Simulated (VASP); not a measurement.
Be2Cd2S:

```
CELL_PARAMETERS angstrom
3.30626 0.00000 0.00000
0.00000 4.81683 0.00000
0.00000 0.00000 6.40630
ATOMIC_POSITIONS crystal
Be 0.00000 0.00000 0.87249
Be 0.00000 0.00000 0.12751
Cd 0.50000 0.75558 0.00000
Cd 0.50000 0.24442 0.00000
S 0.50000 0.00000 0.50000
```

The cell was generated, and may not be a known phase.

```yaml
Program: VASP 6.6.1
Task: relaxation of cell and atoms
Functional: PBE
Potentials_or_basis: VASP PAW PBE potentials, release 64 (Be, Cd, S)
Cutoff: 600 eV
k_mesh: 6 × 4 × 4
Occupations: gaussian, width 0.1 eV
Spin: no spin polarisation
```

At the start: pressure 25.0 GPa; volume 20.40 Å³/atom.

**Question.** How do energy, volume and symmetry change on relaxing?

**Answer.** Over 21 steps the energy falls by 1544.4 meV/atom and the volume is 21.99 Å³/atom (+7.7 %); space group Pmmm (No. 47, to 0.1 Å) before and after.

Step by step:
```csv
step,energy change (eV),largest force (eV/Å),pressure (GPa),volume (Å³)
1,0.0000,7.9990,25.01,102.02
2,-4.0713,3.6420,-5.51,154.99
3,-4.4646,2.8848,-2.10,131.66
4,-4.4652,3.3282,-3.83,139.04
5,-6.3243,0.7289,-6.21,135.94
6,-6.8359,0.6038,-5.62,132.86
7,-6.7849,0.9606,-0.47,124.00
8,-6.9993,0.7541,-3.93,129.60
9,-7.3205,1.0169,-0.26,116.21
10,-7.3288,1.0845,0.48,114.17
11,-7.4791,0.9575,0.05,113.08
12,-7.6117,0.2525,0.01,109.65
13,-7.6363,0.4544,-0.26,111.04
14,-7.6430,0.3052,-0.27,110.66
15,-7.6935,0.1531,0.15,109.13
16,-7.6936,0.1757,0.18,109.07
17,-7.7166,0.0811,0.10,109.30
18,-7.7168,0.0898,0.10,109.32
19,-7.7209,0.0754,0.02,109.73
20,-7.7209,0.0765,0.01,109.79
21,-7.7219,0.0148,-0.03,109.93
```

Final structure:
```
Be Cd S
1.0
     3.15395    0.00000    0.00000
     0.00000    7.04738    0.00000
     0.00000    0.00000    4.94557
Be Cd S
2 2 1
Direct
  0.00000 0.00000 0.78824
  0.00000 0.00000 0.21176
  0.50000 0.69768 0.00000
  0.50000 0.30232 0.00000
  0.50000 0.00000 0.50000
```

Caveat: a cell axis changed by over 15 % at a fixed basis, so the end point is rough.

Run time: the PBE cell relaxation behind this (5 atoms in its input) took 36 min (wall time) on one MPI rank of Intel Xeon 8259CL. Command: `mpirun -np 1 vasp_std > vasp.out`. The host was shared, so the time is rough.
